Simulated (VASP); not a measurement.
# Si (a cell with a defect) in VASP: single point with PBE+D3(BJ)

Aim: the single point of Si (a cell with a defect) with PBE+D3(BJ).

Everything below comes from runs of VASP 6.6.1. Logs are shortened: lines on timing, memory, paths and dates and some standing lists are left out, and cuts for length are marked.

### Step 1. The cell of the first run

The cell holds a defect, 63 atoms: a = 10.860 Å, b = 10.860 Å, c = 10.860 Å, α = 90.00°, β = 90.00°, γ = 90.00°.

### Step 2. Single point, PBE+D3(BJ), collinear spin

INCAR reads:

```
PREC = Accurate
ENCUT = 520
EDIFF = 1E-6
ISMEAR = 0
SIGMA = 0.05
LREAL = Auto
LASPH = True
NELM = 150
ALGO = Normal
ISIF = 2
LWAVE = False
LCHARG = True
ISPIN = 2
MAGMOM = 0 0 0 0 0 0 0 0 0 0 0 0 0 0 0 0 0 0 0 0 0 0 0 0 0 0 0.11 0 0 0 0 0 0 0 0 0 0 0 0 0 0 0 0 0 0 0 0 0 0 0 0 0 0 0 0 0 0.1 0 0 0 0 0 0
LORBIT = 11
GGA = PE
IVDW = 12
LELF = True
LVHAR = True
NELECT = 251.0
NBANDS = 167
```

KPOINTS reads:

```
regular mesh
0
Gamma
  1 1 1
```

POSCAR reads:

```
Si
1.0
   10.8600000000      0.0000000000      0.0000000000
    0.0000000000     10.8600000000      0.0000000000
    0.0000000000      0.0000000000     10.8600000000
Si
63
Direct
    0.4992816759      0.0016600368      0.0007209945
    0.6256388582      0.1245356354      0.1259558932
    0.7501348066      0.2498918048     -0.0003827808
    0.8873817680      0.3730023941      0.1123483425
    0.7508848066     -0.0022991713      0.2495109576
    0.8733556169      0.1240913444      0.3751582873
   -0.0002006446     -0.0002792818     -0.0000160221
    0.1235558011      0.1249105893      0.1258573665
    0.2406606814      0.2598361878      0.0025856354
    0.3747860037      0.3764070902      0.1259947514
    0.5005203499      0.5002790055      0.0002964088
    0.6275775322      0.6239205341      0.1239813076
    0.7567183241      0.7433206262     -0.0018067219
    0.8760291897      0.8722480663      0.1236891344
    0.2516927256      0.0002170350      0.2513376611
    0.3736802026      0.1261058011      0.3775925414
    0.4997589319      0.2478446593      0.2505302947
    0.6258221915      0.3747237569      0.3728167587
    0.7567380295      0.4981544199      0.2433962247
    0.8760580110      0.6236019337      0.3723354512
    0.5000289134      0.0003469613      0.5003966851
    0.6226629834      0.1260432781      0.6259704420
    0.7488711786      0.2487280847      0.4998769797
    0.8738315838      0.3752358195      0.6244576427
    0.7488300184     -0.0001194291      0.7487254144
    0.8737347145      0.1243287293      0.8752760589
    0.0440989871      0.4612719153     -0.0393556169
    0.1284003683      0.6124145488      0.1123244936
    0.2511023941      0.7514430018      0.0006895948
    0.3757452118      0.8758233886      0.1263542357
   -0.0005042357      0.2494209945      0.2504692449
    0.1246167587      0.3751718232      0.3749353591
    0.2510097606      0.5005767035      0.2513330571
    0.3757002762      0.6261861878      0.3757639963
    0.5019502762      0.7492975138      0.2494000921
    0.6245482505      0.8748484346      0.3748269797
    0.0000496317      0.0003976059      0.5004073665
    0.1227907919      0.1293956722      0.6294508287
    0.2480229282      0.2517346225      0.5024089319
    0.3679299263      0.3766427256      0.6314939227
    0.4990086556      0.5005483425      0.5019174033
    0.6255784530      0.6258883057      0.6244382136
    0.7508546961      0.7494595764      0.4977087477
    0.8732793738      0.8752488950      0.6239939227
    0.2480946593      0.0022096685      0.7516334254
    0.3683322284      0.1309984346      0.8765510129
    0.4972392265      0.2514499079      0.7514576427
    0.6243697974      0.3749716390      0.8749860037
    0.7500845304      0.4995358195      0.7498015654
    0.8871616943      0.6125832413      0.8727858195
    0.0019174954      0.7421178637      0.2422107735
    0.1237495396      0.8720711786      0.3719871087
   -0.0001416206      0.4999211786      0.4998766114
    0.1235953039      0.6259521179      0.6249026703
    0.2516872928      0.7512653775      0.5001156538
    0.3737267035      0.8774520258      0.6260033149
   -0.0021103131      0.2569168508      0.7571573665
    0.2399750460      0.5026789134      0.7607714549
    0.3749186004      0.6261780847      0.8764380295
    0.4998373849      0.7504650092      0.7478646409
    0.6259212707      0.8727946593      0.8746417127
   -0.0005365562      0.7505574586      0.7492941068
    0.1246276243      0.8749050645      0.8751684162
```

Potentials or basis: VASP PAW PBE potentials, release 64 (Si).

Launch:

```sh
cat potpaw_PBE.64/Si/POTCAR > POTCAR
mpirun -np 1 vasp_gam > vasp.out
```

OUTCAR:

```text
PREC = Accurate
   ENCUT = 520
   EDIFF = 1E-6
   ISMEAR = 0
   LREAL = Auto
   LASPH = True
   NELM = 150
   ISIF = 2
   ISPIN = 2
   LORBIT = 11
   GGA = PE
   IVDW = 12
   NELECT = 251.0
 IVDW          = 12

 ion  position               nearest neighbor table
   1  0.499  0.002  0.001-   2 2.35  30 2.35  61 2.39  46 2.41
   2  0.626  0.125  0.126-  17 2.34   1 2.35   5 2.36   3 2.36
   3  0.750  0.250  1.000-  26 2.34   4 2.35  48 2.35   2 2.36
   4  0.887  0.373  0.112-   3 2.35  31 2.35  19 2.43  27 2.56
   5  0.751  0.998  0.250-  36 2.35   6 2.35   2 2.36  14 2.36
   6  0.873  0.124  0.375-  23 2.34   5 2.35  37 2.36  31 2.36
[... 18 lines left out ...]
  25  0.749  1.000  0.749-  44 2.34  22 2.35  26 2.36  61 2.36
  26  0.874  0.124  0.875-   3 2.34  57 2.35   7 2.35  25 2.36
  27  0.044  0.461  0.961-  28 2.50  50 2.55   4 2.56  58 3.07   9 3.09
  28  0.128  0.612  0.112-  29 2.35  33 2.35  51 2.42  27 2.50
  29  0.251  0.751  0.001-  59 2.34  30 2.35  28 2.35  63 2.35
  30  0.376  0.876  0.126-  15 2.34  29 2.35   1 2.35  35 2.36
  31  0.999  0.249  0.250-   8 2.34   4 2.35  32 2.35   6 2.36
  32  0.125  0.375  0.375-  39 2.35  53 2.35  31 2.35  33 2.35
  33  0.251  0.501  0.251-  10 2.34  34 2.35  28 2.35  32 2.35
[... 21 lines left out ...]
  55  0.252  0.751  0.500-  34 2.34  56 2.35  52 2.36  54 2.37
  56  0.374  0.877  0.626-  55 2.35  21 2.35  60 2.35  45 2.36
  57  0.998  0.257  0.757-  26 2.35  24 2.35  38 2.38
  58  0.240  0.503  0.761-  59 2.35  54 2.36  40 2.40  27 3.07
  59  0.375  0.626  0.876-  29 2.34  58 2.35  11 2.35  60 2.37
  60  0.500  0.750  0.748-  42 2.34  56 2.35  61 2.35  59 2.37
  61  0.626  0.873  0.875-  60 2.35  25 2.36   1 2.39  13 2.41
  62  0.999  0.751  0.749-  54 2.34  50 2.35  63 2.35  44 2.36
  63  0.125  0.875  0.875-  45 2.35   7 2.35  62 2.35  29 2.35

  LATTYP: Found a simple cubic cell.
 ALAT       =    10.8600000000

  Lattice vectors:

 A1 = (  10.8600000000,   0.0000000000,   0.0000000000)
 A2 = (   0.0000000000,  10.8600000000,   0.0000000000)
 A3 = (   0.0000000000,   0.0000000000,  10.8600000000)

Analysis of symmetry for initial positions (statically):
=====================================================================
 Subroutine PRICEL returns:
 Original cell was already a primitive cell.

 Routine SETGRP: Setting up the symmetry group for a
 simple cubic supercell.

 Subroutine GETGRP returns: Found  1 space group operations
 (whereof  1 operations were pure point group operations)
 out of a pool of 48 trial point group operations.

The static configuration has the point symmetry C_1 .

Analysis of symmetry for dynamics (positions and initial velocities):
=====================================================================
 Subroutine PRICEL returns:
 Original cell was already a primitive cell.

 Routine SETGRP: Setting up the symmetry group for a
 simple cubic supercell.

 Subroutine GETGRP returns: Found  1 space group operations
 (whereof  1 operations were pure point group operations)
 out of a pool of 48 trial point group operations.

The dynamic configuration has the point symmetry C_1 .

Analysis of structural, dynamic, and magnetic symmetry:
=====================================================================
 Subroutine PRICEL returns:
 Original cell was already a primitive cell.

 Routine SETGRP: Setting up the symmetry group for a
 simple cubic supercell.

 Subroutine GETGRP returns: Found  1 space group operations
 (whereof  1 operations were pure point group operations)
 out of a pool of 48 trial point group operations.

The overall configuration has the point symmetry C_1 .

 Subroutine INISYM returns: Found  1 space group operations
 (whereof  1 operations are pure point group operations),
 and found     1 'primitive' translations

----------------------------------------------------------------------------------------

                                     Primitive cell

  volume of cell :    1280.8241

  direct lattice vectors                    reciprocal lattice vectors
    10.860000000  0.000000000  0.000000000     0.092081031  0.000000000  0.000000000
[... 185 lines left out ...]
   LREAL  =      T    real-space projection
   EDIFFG = 0.1E-04   stopping-criterion for IOM
   NSW    =      0    number of steps for IOM
   IBRION =     -1    ionic relax: 0-MD 1-quasi-New 2-CG
   NFREE  =      0    steps in history (QN), initial steepest desc. (CG)
   ISIF   =      2    stress and relaxation
   ISYM   =      2    0-nonsym 1-usesym 2-fastsym
   POTIM  = 0.5000    time-step for ionic-motion
   TEBEG  =    0.0;   TEEND  =   0.0 temperature during run
   PSTRESS=    0.0 pullay stress
   NELECT =     251.0000    total number of electrons
   NUPDOWN=      -1.0000    fix difference up-down
   EMIN   =  10.00;   EMAX   =-10.00  energy-range for DOS
   EFERMI =   0.00;   METHOD = LEGACY
   ISMEAR =     0;   SIGMA  =   0.05  broadening in eV -4-tet -1-fermi 0-gaus
   EFERMI_NEDOS =   21; number of points for ismear=-14 and -15
   IALGO  =     38    algorithm
   IMIX   =      4    mixing-type and parameters
     AMIX     =   0.40;   BMIX     =  1.00
     AMIX_MAG =   1.60;   BMIX_MAG =  1.00
  volume/ion in A,a.u.               =      20.33       137.20
  Fermi-wavevector in a.u.,A,eV,Ry     =   0.950903  1.796946 12.302614  0.904217
  Thomas-Fermi vector in A             =   2.079323
   LORBIT       =     11    0 simple, 1 ext, 2 COOP (PROOUT), +10 PAW based schemes
   GGA     = PE    functional components
   LHFCALC =     F    Hartree Fock is set to
   AEXX    =    0.0000 exact exchange contribution
   IVDW    =    12    specifies the selected vdW correction
   LEPSILON=     F    determine dielectric tensor
   LRPA    =     F    only Hartree local field effects (RPA)
 spin polarized calculation
 Gauss-broadening in eV      SIGMA  =   0.05
  energy-cutoff  :      520.00
  volume of cell :     1280.82
 maximum number of plane-waves:     17229
 NGX is ok and might be reduce to    84

 number of electron     250.9999988 magnetization       0.9943418

 Free energy of the ion-electron system (eV)
  ---------------------------------------------------
  ext. energy  EPLUGINS =         0.00000000
  ---------------------------------------------------
  free energy    TOTEN  =      -338.00112366 eV

  energy without entropy =     -337.97934251  energy(sigma->0) =     -337.99023309

 E-fermi :   6.1442     XC(G=0):  -9.3278

 val. band max:        6.1182275772   @ k =   0.0000   0.0000   0.0000
 cond. band min:       6.1704959510   @ k =   0.0000   0.0000   0.0000
 fundamental gap:      0.0522683738
 Fermi energy:         6.1441919419

 spin component 1

 k-point     1 :       0.0000    0.0000    0.0000
  band No.  band energies     occupation
      1      -6.1766      1.00000
      2      -5.1361      1.00000
      3      -5.1344      1.00000
      4      -5.1124      1.00000
      5      -5.1091      1.00000
      6      -5.0778      1.00000
[... 129 lines left out ...]
    136       6.8859      0.00000
    137       6.9255      0.00000
 Fermi energy:         6.1441919419

 spin component 2

 k-point     1 :       0.0000    0.0000    0.0000
  band No.  band energies     occupation
      1      -6.1647      1.00000
      2      -5.1257      1.00000
      3      -5.1167      1.00000
      4      -5.1017      1.00000
      5      -5.0982      1.00000
      6      -5.0721      1.00000
[... 129 lines left out ...]
    136       6.8972      0.00000
    137       6.9390      0.00000
 [bands above 137 left out]

------------------------ aborting loop because EDIFF is reached ----------------------------------------

 Edisp (eV)  -19.95542

 E6    (eV) :   -11.6840

 E8    (eV) :    -8.2714

  FORCE on cell =-STRESS in cart. coord.  units (eV):
  Direction    XX          YY          ZZ          XY          YZ          ZX
  --------------------------------------------------------------------------------------
  -------------------------------------------------------------------------------------
  Total     -17.51573   -17.16760   -17.47055     4.71016    -1.14480     4.60937
  in kB     -21.91035   -21.47487   -21.85384     5.89192    -1.43202     5.76584
  external pressure =      -21.75 kB  Pullay stress =        0.00 kB

 VOLUME and BASIS-vectors are now :
 -----------------------------------------------------------------------------
  energy-cutoff  :      520.00
  volume of cell :     1280.82
      direct lattice vectors                 reciprocal lattice vectors
    10.860000000  0.000000000  0.000000000     0.092081031  0.000000000  0.000000000
     0.000000000 10.860000000  0.000000000     0.000000000  0.092081031  0.000000000
     0.000000000  0.000000000 10.860000000     0.000000000  0.000000000  0.092081031

 POSITION                                       TOTAL-FORCE (eV/Angst)
 -----------------------------------------------------------------------------------
      5.42220      0.01803      0.00783         0.007151     -0.005164      0.001976
      6.79444      1.35246      1.36788         0.015933      0.005426     -0.012330
      8.14646      2.71383     10.85584         0.015912      0.004197     -0.002052
      9.63697      4.05081      1.22010         0.040752      0.005076     -0.029244
      8.15461     10.83503      2.70969         0.000018      0.001094     -0.003783
      9.48464      1.34763      4.07422         0.016668      0.001439     -0.005175
[... 55 lines left out ...]
     10.85417      8.15105      8.13733        -0.011046     -0.009309      0.005594
      1.35346      9.50147      9.50433         0.003554     -0.006088     -0.003009
 -----------------------------------------------------------------------------------
    total drift:                                0.007027     -0.010041     -0.004027

  FREE ENERGIE OF THE ION-ELECTRON SYSTEM (eV)
  ---------------------------------------------------
  free  energy   TOTEN  =      -357.9565441218 eV

  energy  without entropy=     -357.9347629692  energy(sigma->0) =     -357.94565355

 total charge

# of ion       s       p       d       tot
------------------------------------------
    1        0.745   0.927   0.000   1.672
    2        0.740   0.953   0.000   1.692
    3        0.739   0.957   0.000   1.696
    4        0.750   0.891   0.000   1.641
    5        0.740   0.951   0.000   1.691
    6        0.740   0.953   0.000   1.692
[... 55 lines left out ...]
   62        0.740   0.956   0.000   1.696
   63        0.737   0.959   0.000   1.696
--------------------------------------------------
tot         46.846  59.021   0.000 105.867

 magnetization (x)

# of ion       s       p       d       tot
------------------------------------------
    1        0.000   0.002   0.000   0.002
    2        0.000   0.002   0.000   0.002
    3        0.000   0.001   0.000   0.002
    4        0.001   0.006   0.000   0.007
    5        0.000   0.002   0.000   0.002
    6       -0.000   0.002   0.000   0.002
[... 55 lines left out ...]
   62        0.001   0.001   0.000   0.002
   63       -0.000  -0.001   0.000  -0.001
--------------------------------------------------
tot          0.063   0.318   0.000   0.380
```

It took 20 min on 1 thread of Intel Xeon (Emerald Rapids), shared host; peak memory 1.4 GiB.

Results:

| Item | Value |
| --- | --- |
| Free energy | -357.9565 eV |
| Largest force | 0.577 eV/Å |
| Net moment | 0.99 μB per cell |
| Site moments | Si +0.00, +0.01, -0.00, +0.03, +0.02, +0.11, +0.04 (each value once) μB |
| Valence electrons inside the program's atomic spheres | Si 1.67, 1.69, 1.70, 1.64, 1.62, 1.52, 1.65, 1.68 (each value once) |
| Dispersion energy per atom | -0.317 eV |

Forces in eV/Å, atoms in the order of the input:
```
Si   0.007 -0.005  0.002
Si   0.016  0.005 -0.012
Si   0.016  0.004 -0.002
Si   0.041  0.005 -0.029
Si   0.000  0.001 -0.004
Si   0.017  0.001 -0.005
Si   0.000 -0.006 -0.007
Si  -0.005  0.014 -0.013
Si   0.035 -0.034 -0.022
Si  -0.008  0.009 -0.010
Si   0.006  0.000 -0.001
Si   0.011 -0.002 -0.004
Si   0.012 -0.012 -0.006
Si   0.007 -0.004 -0.004
Si  -0.001  0.002 -0.008
Si   0.002 -0.001 -0.004
Si  -0.010 -0.002 -0.013
Si   0.011 -0.001 -0.016
Si   0.015 -0.008 -0.014
Si   0.008 -0.003 -0.004
Si  -0.001  0.002  0.002
Si   0.009  0.001  0.002
Si   0.003 -0.007 -0.004
Si   0.007  0.001  0.001
Si   0.001 -0.004 -0.008
Si   0.008  0.001  0.003
Si  -0.341  0.329  0.328
Si   0.006  0.001  0.000
Si  -0.013 -0.012  0.007
Si   0.003 -0.006 -0.007
Si  -0.010  0.005 -0.011
Si   0.004 -0.003 -0.007
Si  -0.012  0.008 -0.012
Si   0.003 -0.007 -0.005
Si  -0.004 -0.003 -0.004
Si   0.010 -0.001 -0.001
Si  -0.019 -0.010 -0.011
Si   0.025 -0.025 -0.024
Si  -0.010  0.000 -0.004
Si   0.015 -0.007 -0.013
Si   0.006  0.001 -0.005
Si   0.017 -0.012  0.006
Si  -0.001 -0.004  0.000
Si   0.016 -0.007  0.002
Si  -0.009 -0.004  0.000
Si   0.015 -0.014 -0.010
Si   0.001  0.003  0.003
Si   0.014 -0.001 -0.002
Si   0.014  0.001  0.004
Si   0.040 -0.029  0.009
Si  -0.007 -0.005 -0.005
Si   0.011 -0.011 -0.011
Si  -0.003 -0.009 -0.005
Si  -0.005 -0.011  0.014
Si  -0.002 -0.008  0.002
Si   0.003 -0.004  0.000
Si   0.007 -0.037 -0.035
Si   0.034 -0.026 -0.032
Si  -0.007 -0.007  0.009
Si  -0.010 -0.013 -0.001
Si   0.011 -0.017 -0.002
Si  -0.011 -0.009  0.006
Si   0.004 -0.006 -0.003
```

Caveat: the k points lie up to 0.58 Å⁻¹ apart; the cell carries a net charge on a neutralising background, which shifts energy and pressure; the cell is charged against a uniform background, so pressure and absolute levels hang on convention.
